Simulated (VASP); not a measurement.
Runs of VASP 6.6.1 on BN. The structure is that of space group F-43m (No. 216), or close to it. The cells are those of the table. 

```csv
cell,smearing,gap on the mesh (eV),pressure (GPa)
"a = 2.613 Å, angles 60.0°, 2 atoms",gaussian 0.02 eV,4.39,(a)
"a = 2.537 Å, angles 60.0°, 2 atoms",gaussian 0.02 eV,4.48,12.0
"a = 2.563 Å, angles 60.0°, 2 atoms",gaussian 0.02 eV,(c),(b)
"a = 2.580 Å, angles 60.0°, 2 atoms",gaussian 0.01 eV,4.43,-7.2
```

Alike in all rows: level PBE; potentials or basis VASP PAW PBE potentials, release 64 (B, N); no spin polarisation; k mesh 12 × 12 × 12; cutoff (eV) 600.

Q: Estimate the missing entries.

A: (a) -19.6; (b) 0.0; (c) 4.45.

Caveats: the cell stands under tension (at least some runs); the cell stands under pressure (at least some runs).

A k mesh can miss the band edges.

Time and hardware: 4 timed runs behind this (PBE single point; inputs of 2 atoms) took 4 to 24 s of wall time each, on one MPI rank of AMD EPYC 7R43 (Zen 3) or Intel Xeon 8481C. The hosts were shared, so the times are rough.
